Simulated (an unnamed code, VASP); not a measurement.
Cu: VASP beside the unnamed code

```xyz
3
Lattice="4.2165 0.0000 0.0000 -2.1083 3.6516 0.0000 0.0000 0.0000 2.5330" Properties=species:S:1:pos:R:3 pbc="T T T"
Cu   -2.1083    3.6516    2.5330
Cu    0.0000    2.4344    1.2665
Cu    2.1083    1.2172    1.2665
```

Alike in both runs: task single point; functional revPBE; k mesh 12 × 12 × 16; occupations fermi-dirac, width 0.1 eV; no spin polarisation.

|  | VASP | unnamed code |
| --- | --- | --- |
| version | VASP 6.6.1 | unnamed code |
| potentials or method | VASP PAW PBE potentials, release 64 (Cu) | plane waves (420 eV) with PAW, scalar-relativistic |
| plane-wave cutoff (eV) | 520 | 420 |
| valence electrons in the cell | 33 | 57 |

The unnamed code gave:

* pressure (GPa): -4.3
* traceless stress, the component that is largest in VASP (GPa): -0.18

Task: Which values does VASP return?

Result: Pressure (GPa): -3.8; traceless stress, the component that is largest in VASP (GPa): -0.23.

VASP's potentials were made for PBE, not for revPBE. VASP's potentials hold 33 valence electrons a cell and the unnamed code's 57, so a difference there can come from the potentials and not from the codes.
